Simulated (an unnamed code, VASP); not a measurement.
# One calculation of Pd, two programs

```
Pd
1.0
     2.60544    0.00000    0.00000
     0.00000    2.60544    0.00000
     0.00000    0.00000    2.60544
Pd
1
Cartesian
  0.0000 0.0000 0.0000
```

Alike in both runs: task single point; functional LDA; k mesh 14 × 14 × 14; occupations fermi-dirac, width 0.1 eV; no spin polarisation.

|  | VASP | unnamed code |
| --- | --- | --- |
| version | VASP 6.6.1 | unnamed code |
| potentials or method | VASP PAW LDA potentials, release 64 (Pd), cutoff 520 eV | plane waves (420 eV) with PAW, scalar-relativistic |
| valence electrons in the cell | 10 | 18 |

VASP gave:

| Property | Result |
| --- | --- |
| pressure (GPa) | -10.2 |

Q: Which values does the unnamed code return?

A: Pressure (GPa): -10.3.

LDA's correlation is that of Perdew and Zunger in VASP and of Perdew and Wang (1992) in the unnamed code. VASP's potentials hold 10 valence electrons a cell and the unnamed code's 18, so a difference there can come from the potentials and not from the codes.
